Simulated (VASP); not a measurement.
# CsAl2 (Fd-3m) in VASP: further runs

The runs below take CsAl2 through single point, relaxation of cell and atoms, with r2SCAN.

All numbers are computed with VASP 6.6.1; they aren't measurements. Logs are shortened: lines on timing, memory, paths and dates and some standing lists are left out, and cuts for length are marked.

**1. The cell of the first run**

Symmetry: Fd-3m, No. 227, cubic system. The conventional cell has a = 8.917 Å, b = 8.917 Å, c = 8.917 Å, α = 90.00°, β = 90.00°, γ = 90.00°. Cs (site symmetry -43m) has 12 Al at 3.70 Å and 4 Cs at 3.86 Å within 4.9 Å. Al (site symmetry -3m) has 6 Al at 3.15 Å and 6 Cs at 3.70 Å within 4.1 Å.

**2. Single point, r2SCAN**

The input, POSCAR:

```
CsAl2
1.0
    0.0000000000      4.4583326553      4.4583326553
    4.4583326553      0.0000000000      4.4583326553
    4.4583326553      4.4583326553      0.0000000000
Cs Al
2 4
Direct
    0.5000000000      0.5000000000      0.5000000000
    0.7500000000      0.7500000000      0.7500000000
    0.1250000000      0.1250000000      0.1250000000
    0.6250000000      0.1250000000      0.1250000000
    0.1250000000      0.1250000000      0.6250000000
    0.1250000000      0.6250000000      0.1250000000
```

The input, INCAR.step1:

```
  ALGO = Normal
  EDIFF = 1E-4
  ENCUT = 520
  GGA = PE
  ISMEAR = 0
  LASPH = True
  LCHARG = False
  LREAL = False
  LWAVE = True
  NBANDS = 24
  NELM = 60
  PREC = Accurate
  SIGMA = 0.1
```

The input, INCAR.step2:

```
  ALGO = Normal
  EDIFF = 1E-6
  ENCUT = 520
  ISIF = 2
  ISMEAR = 0
  ISTART = 1
  LASPH = True
  LCHARG = False
  LMIXTAU = True
  LREAL = False
  LWAVE = False
  METAGGA = R2SCAN
  NBANDS = 24
  NELM = 60
  PREC = Accurate
  SIGMA = 0.1
```

The input, KPOINTS:

```
k-points
0
Gamma
  8 8 8
```

Potentials or basis: VASP PAW PBE potentials, release 64 (Cs_sv, Al).

On the command line:

```
$ cat potpaw_PBE.64/Cs_sv/POTCAR potpaw_PBE.64/Al/POTCAR > POTCAR
$ cp INCAR.step1 INCAR
$ mpirun -np 1 vasp_std > vasp.out
$ cp INCAR.step2 INCAR
$ mpirun -np 1 vasp_std > vasp.out
```

OUTCAR:

```text
EDIFF = 1E-6
   ENCUT = 520
   ISIF = 2
   ISMEAR = 0
   ISTART = 1
   LASPH = True
   LREAL = False
   METAGGA = R2SCAN
   NELM = 60
   PREC = Accurate

 ion  position               nearest neighbor table
   1  0.500  0.500  0.500-
   2  0.750  0.750  0.750-
   3  0.125  0.125  0.125-   4 3.15   5 3.15   6 3.15   5 3.15   6 3.15   4 3.15
   4  0.625  0.125  0.125-   3 3.15   5 3.15   6 3.15   3 3.15   5 3.15   6 3.15
   5  0.125  0.125  0.625-   3 3.15   3 3.15   4 3.15   6 3.15   6 3.15   4 3.15
   6  0.125  0.625  0.125-   3 3.15   5 3.15   3 3.15   4 3.15   5 3.15   4 3.15

  LATTYP: Found a face centered cubic cell.
 ALAT       =     8.9166653106

  Lattice vectors:

 A1 = (   0.0000000000,   4.4583326553,   4.4583326553)
 A2 = (   4.4583326553,   0.0000000000,   4.4583326553)
 A3 = (   4.4583326553,   4.4583326553,   0.0000000000)

Analysis of symmetry for initial positions (statically):
=====================================================================
 Subroutine PRICEL returns:
 Original cell was already a primitive cell.

 Routine SETGRP: Setting up the symmetry group for a
 face centered cubic supercell.

 Subroutine GETGRP returns: Found 48 space group operations
 (whereof 24 operations were pure point group operations)
 out of a pool of 48 trial point group operations.

The static configuration has the point symmetry T_d .
 The point group associated with its full space group is O_h .

Analysis of symmetry for dynamics (positions and initial velocities):
=====================================================================
 Subroutine PRICEL returns:
 Original cell was already a primitive cell.

 Routine SETGRP: Setting up the symmetry group for a
 face centered cubic supercell.

 Subroutine GETGRP returns: Found 48 space group operations
 (whereof 24 operations were pure point group operations)
 out of a pool of 48 trial point group operations.

The dynamic configuration has the point symmetry T_d .
 The point group associated with its full space group is O_h .

 Subroutine INISYM returns: Found 48 space group operations
 (whereof 24 operations are pure point group operations),
 and found     1 'primitive' translations

----------------------------------------------------------------------------------------

                                     Primitive cell

  volume of cell :     177.2341

  direct lattice vectors                    reciprocal lattice vectors
     0.000000000  4.458332655  4.458332655    -0.112149550  0.112149550  0.112149550
     4.458332655  0.000000000  4.458332655     0.112149550 -0.112149550  0.112149550
     4.458332655  4.458332655  0.000000000     0.112149550  0.112149550 -0.112149550

  length of vectors
     6.305034507  6.305034507  6.305034507     0.194248718  0.194248718  0.194248718

  position of ions in fractional coordinates (direct lattice)
     0.500000000  0.500000000  0.500000000
     0.750000000  0.750000000  0.750000000
     0.125000000  0.125000000  0.125000000
     0.625000000  0.125000000  0.125000000
     0.125000000  0.125000000  0.625000000
     0.125000000  0.625000000  0.125000000

  ion indices of the primitive-cell ions
   primitive index   ion index
                 1           1
                 2           2
                 3           3
                 4           4
                 5           5
                 6           6

----------------------------------------------------------------------------------------

 KPOINTS: k-points

Automatic generation of k-mesh.
 Grid dimensions read from file:
 generate k-points for:    8    8    8

 Generating k-lattice:

  Cartesian coordinates                     Fractional coordinates (reciprocal lattice)
    -0.014018694  0.014018694  0.014018694     0.125000000  0.000000000  0.000000000
     0.014018694 -0.014018694  0.014018694     0.000000000  0.125000000  0.000000000
     0.014018694  0.014018694 -0.014018694     0.000000000  0.000000000  0.125000000

  Length of vectors
     0.024281090  0.024281090  0.024281090

  Shift w.r.t. Gamma in fractional coordinates (k-lattice)
     0.000000000  0.000000000  0.000000000

 Subroutine IBZKPT returns following result:
 ===========================================

 Found     29 irreducible k-points:

 Following reciprocal coordinates:
            Coordinates               Weight
  0.000000  0.000000  0.000000      1.000000
  0.125000  0.000000  0.000000      8.000000
  0.250000  0.000000  0.000000      8.000000
  0.375000  0.000000  0.000000      8.000000
  0.500000  0.000000  0.000000      4.000000
  0.125000  0.125000  0.000000      6.000000
[... 16 lines left out ...]
  0.500000  0.250000  0.125000     48.000000
 -0.375000  0.250000  0.125000     24.000000
 [... further k-points ...]
   k-points           NKPTS =     29   k-points in BZ     NKDIM =     29   number of bands    NBANDS=     24
   number of dos      NEDOS =    301   number of ions     NIONS =      6
   total plane-waves  NPLWV = 110592
   dimension x,y,z NGX =    48 NGY =   48 NGZ =   48
   dimension x,y,z NGXF=    96 NGYF=   96 NGZF=   96
   ions per type =               2   4
   NGX,Y,Z   is equivalent  to a cutoff of  12.66, 12.66, 12.66 a.u.
   NGXF,Y,Z  is equivalent  to a cutoff of  25.31, 25.31, 25.31 a.u.
 SYSTEM =  unknown system
   PREC   = accura    normal or accurate (medium, high low for compatibility)
   ISTART =      1    job   : 0-new  1-cont  2-samecut
   ICHARG =      0    charge: 1-file 2-atom 10-const
   ISPIN  =      1    spin polarized calculation?
   LNONCOLLINEAR =      F non collinear calculations
   LSORBIT =      F    spin-orbit coupling
   LASPH  =      T    aspherical Exc in radial PAW
   ENCUT  =  520.0 eV  38.22 Ry    6.18 a.u.  11.72 11.72 11.72*2*pi/ulx,y,z
   NELM   =     60;   NELMIN=  2; NELMDL=  0     # of ELM steps
   EDIFF  = 0.1E-05   stopping-criterion for ELM
   LREAL  =      F    real-space projection
   EDIFFG = 0.1E-04   stopping-criterion for IOM
   NSW    =      0    number of steps for IOM
   IBRION =     -1    ionic relax: 0-MD 1-quasi-New 2-CG
   NFREE  =      0    steps in history (QN), initial steepest desc. (CG)
   ISIF   =      2    stress and relaxation
   ISYM   =      2    0-nonsym 1-usesym 2-fastsym
   POTIM  = 0.5000    time-step for ionic-motion
   TEBEG  =    0.0;   TEEND  =   0.0 temperature during run
   PSTRESS=    0.0 pullay stress
   NELECT =      30.0000    total number of electrons
   NUPDOWN=      -1.0000    fix difference up-down
   EMIN   =  10.00;   EMAX   =-10.00  energy-range for DOS
   EFERMI =   0.00;   METHOD = LEGACY
   ISMEAR =     0;   SIGMA  =   0.10  broadening in eV -4-tet -1-fermi 0-gaus
   EFERMI_NEDOS =   21; number of points for ismear=-14 and -15
   IALGO  =     38    algorithm
   IMIX   =      4    mixing-type and parameters
     AMIX     =   0.40;   BMIX     =  1.00
     AMIX_MAG =   1.60;   BMIX_MAG =  1.00
  volume/ion in A,a.u.               =      29.54       199.34
  Fermi-wavevector in a.u.,A,eV,Ry     =   0.905592  1.711322 11.158106  0.820098
  Thomas-Fermi vector in A             =   2.029179
   LORBIT       =      0    0 simple, 1 ext, 2 COOP (PROOUT), +10 PAW based schemes
   METAGGA = R2SCAN    functional components
   LHFCALC =     F    Hartree Fock is set to
   AEXX    =    0.0000 exact exchange contribution
   IVDW    =     0    specifies the selected vdW correction
   LEPSILON=     F    determine dielectric tensor
   LRPA    =     F    only Hartree local field effects (RPA)
 non-spin polarized calculation
 Gauss-broadening in eV      SIGMA  =   0.10
  energy-cutoff  :      520.00
  volume of cell :      177.23
 maximum number of plane-waves:      4802
   NGX = 23   NGY = 23   NGZ = 23

 number of electron      29.9999996 magnetization

 Free energy of the ion-electron system (eV)
  ---------------------------------------------------
  ext. energy  EPLUGINS =         0.00000000
  ---------------------------------------------------
  free energy    TOTEN  =       -74.41976110 eV

  energy without entropy =      -74.39391730  energy(sigma->0) =      -74.40683920

 E-fermi :   3.7467     XC(G=0):  -9.3181

 val. band max:        3.7400934487   @ k =   0.3750   0.2500   0.1250
 cond. band min:       3.8006014587   @ k =   0.2500   0.0000   0.0000
 fundamental gap:      0.0605080100
 Fermi energy:         3.7466614266

 k-point     1 :       0.0000    0.0000    0.0000
  band No.  band energies     occupation
      1     -19.1048      2.00000
      2     -18.7968      2.00000
      3      -5.9311      2.00000
      4      -5.9311      2.00000
      5      -5.9311      2.00000
      6      -5.3632      2.00000
[... 16 lines left out ...]
     23      10.0742      0.00000
     24      10.0742      0.00000

 k-point     2 :       0.1250    0.0000    0.0000
  band No.  band energies     occupation
      1     -19.0962      2.00000
      2     -18.8057      2.00000
      3      -5.9754      2.00000
      4      -5.9566      2.00000
      5      -5.9566      2.00000
      6      -5.3930      2.00000
[... 16 lines left out ...]
     23       9.4302      0.00000
     24       9.4302      0.00000

 k-point     3 :       0.2500    0.0000    0.0000
  band No.  band energies     occupation
      1     -19.0727      2.00000
      2     -18.8296      2.00000
      3      -6.1154      2.00000
      4      -6.0097      2.00000
      5      -6.0097      2.00000
      6      -5.3731      2.00000
[... 16 lines left out ...]
     23       9.0751      0.00000
     24       9.0751      0.00000
[... 514 lines left out ...]
 k-point    23 :       0.5000    0.2500    0.1250
  band No.  band energies     occupation
      1     -19.0224      2.00000
      2     -18.8806      2.00000
      3      -6.3302      2.00000
      4      -6.1330      2.00000
      5      -5.9175      2.00000
      6      -5.4996      2.00000
[... 16 lines left out ...]
     23       8.3291      0.00000
     24       8.6932      0.00000

 k-point    24 :      -0.3750    0.2500    0.1250
  band No.  band energies     occupation
      1     -19.0057      2.00000
      2     -18.8974      2.00000
      3      -6.3759      2.00000
      4      -6.1498      2.00000
      5      -5.9249      2.00000
      6      -5.4697      2.00000
[... 16 lines left out ...]
     23       8.0430      0.00000
     24       8.6965      0.00000

 [... further k-points ...]
[... 5 lines left out ...]
  --------------------------------------------------------------------------------------
  -------------------------------------------------------------------------------------
  Total        0.0073402      0.0073402      0.0073402      0.0000000      0.0000000      0.0000000
  in kB        0.0663543      0.0663543      0.0663543      0.0000000      0.0000000      0.0000000
  external PRESSURE =       0.0663543 kB  Pullay stress =       0.0000000 kB

 VOLUME and BASIS-vectors are now :
 -----------------------------------------------------------------------------
  energy-cutoff  :      520.00
  volume of cell :      177.23
      direct lattice vectors                 reciprocal lattice vectors
     0.000000000  4.458332655  4.458332655    -0.112149550  0.112149550  0.112149550
     4.458332655  0.000000000  4.458332655     0.112149550 -0.112149550  0.112149550
     4.458332655  4.458332655  0.000000000     0.112149550  0.112149550 -0.112149550

 POSITION                                       TOTAL-FORCE (eV/Angst)
 -----------------------------------------------------------------------------------
      4.45833      4.45833      4.45833        -0.000000     -0.000000     -0.000000
      6.68750      6.68750      6.68750         0.000000      0.000000      0.000000
      1.11458      1.11458      1.11458         0.000000     -0.000000      0.000000
      1.11458      3.34375      3.34375         0.000000     -0.000000      0.000000
      3.34375      3.34375      1.11458         0.000000     -0.000000      0.000000
      3.34375      1.11458      3.34375         0.000000     -0.000000      0.000000
 -----------------------------------------------------------------------------------
    total drift:                               -0.000000     -0.000000     -0.000000

  FREE ENERGIE OF THE ION-ELECTRON SYSTEM (eV)
  ---------------------------------------------------
  free  energy   TOTEN  =       -74.4197610950 eV

  energy  without entropy=      -74.3939173018  energy(sigma->0) =      -74.40683920
```

Run time: 17 min. Hardware: 1 thread of Oxide Virtual Turin-like, shared host; peak memory 0.39 GiB.

Results:

* Free energy: -74.4198 eV
* Pressure: 0.0 GPa
* Band gap on the k mesh: zero (bands 15 and 16 overlap by 1.87 eV)

Caveat: the PAW data sets were made with another functional, which shifts forces and pressure a little; spin-orbit coupling is left out, which moves the levels of the heavy elements.

**3. Relaxation of cell and atoms, r2SCAN**

This run uses another cell than the first one, of 25.40 Å³/atom.

The input, POSCAR:

```
CsAl2
1.0
    0.0000000000      4.2392753417      4.2392753417
    4.2392753417      0.0000000000      4.2392753417
    4.2392753417      4.2392753417      0.0000000000
Cs Al
2 4
Direct
    0.0000000000      0.0000000000      0.0000000000
    0.2500000000      0.2500000000      0.2500000000
    0.6250000000      0.6250000000      0.6250000000
    0.1250000000      0.6250000000      0.6250000000
    0.6250000000      0.6250000000      0.1250000000
    0.6250000000      0.1250000000      0.6250000000
```

The input, INCAR.step1:

```
PREC = Accurate
ENCUT = 600
ISMEAR = 0
SIGMA = 0.1
LREAL = False
LASPH = True
NELM = 100
GGA = PE
ALGO = Normal
EDIFF = 1E-4
LWAVE = True
LCHARG = False
```

The input, INCAR.step2:

```
PREC = Accurate
ENCUT = 600
EDIFF = 1E-6
ISMEAR = 0
SIGMA = 0.1
LREAL = False
LASPH = True
NELM = 100
ALGO = Normal
ISIF = 3
LWAVE = False
LCHARG = False
METAGGA = R2SCAN
LMIXTAU = True
IBRION = 2
NSW = 90
EDIFFG = -0.04
ISTART = 1
```

The input, KPOINTS:

```
Automatic mesh
0
Gamma
  4 4 4
```

Potentials or basis: VASP PAW PBE potentials, release 64 (Cs_sv, Al).

On the command line:

```
$ cat potpaw_PBE.64/Cs_sv/POTCAR potpaw_PBE.64/Al/POTCAR > POTCAR
$ cp INCAR.step1 INCAR
$ mpirun -np 1 vasp_std > vasp.out
$ cp INCAR.step2 INCAR
$ mpirun -np 1 vasp_std > vasp.out
```

Wall time 13 min (1 thread of Oxide Virtual Turin-like, shared host); peak memory 0.33 GiB.

It converged, with:

```yaml
Free_energy: -74.2389 eV
Relaxed_volume: 29.57 Å³/atom
Relaxed_cell: a = 6.308 Å, b = 6.308 Å, c = 6.308 Å, α = 60.00°, β = 60.00°, γ = 60.00°
Space_group_after_relaxing_to_0.1_Å: Fd-3m (No. 227)
Energy_gained_by_relaxing: 61.8 meV/atom
Ionic_steps: 3
Pressure_after_relaxing: -0.1 GPa
Band_gap_on_the_k_mesh: zero (bands 15 and 16 overlap by 1.87 eV)
```

Step by step:
| step | energy change (eV) | largest force (eV/Å) | pressure (GPa) | volume (Å³) |
| --- | --- | --- | --- | --- |
| 1 | 0.0000 | 0.0000 | 5.54 | 152.37 |
| 2 | -0.3618 | 0.0000 | 0.70 | 172.57 |
| 3 | -0.3710 | 0.0000 | -0.08 | 177.44 |

Final structure:
```yaml
crystal:
  lattice:
    - [0.00000, 4.46010, 4.46010]
    - [4.46010, 0.00000, 4.46010]
    - [4.46010, 4.46010, 0.00000]
  atoms:
    - { symbol: Cs, position: [0.00000, 0.00000, 0.00000] }
    - { symbol: Cs, position: [0.25000, 0.25000, 0.25000] }
    - { symbol: Al, position: [0.62500, 0.62500, 0.62500] }
    - { symbol: Al, position: [0.12500, 0.62500, 0.62500] }
    - { symbol: Al, position: [0.62500, 0.62500, 0.12500] }
    - { symbol: Al, position: [0.62500, 0.12500, 0.62500] }
```

Levels at points of the mesh, in eV from the Fermi level:
```csv
k point,band 12,band 13,band 14,band 15,band 16,band 17,band 18,band 19
"(0.00, 0.00, 0.00)",-2.61,-2.61,-0.75,-0.75,-0.75,-0.74,-0.74,3.48
"(0.50, 0.00, 0.00)",-3.13,-1.77,-0.37,-0.37,1.65,1.65,2.39,2.44
"(0.50, 0.50, 0.00)",-2.80,-1.21,-1.21,1.12,1.12,1.62,1.62,1.91
```

Caveat: the volume moved by over 15 % at a fixed basis, so the end points are rough; the PAW data sets were made with another functional, which shifts forces and pressure a little; spin-orbit coupling is left out, which moves the levels of the heavy elements.

The gap in the log of VASP goes by the Fermi energy; the results here count the filled bands.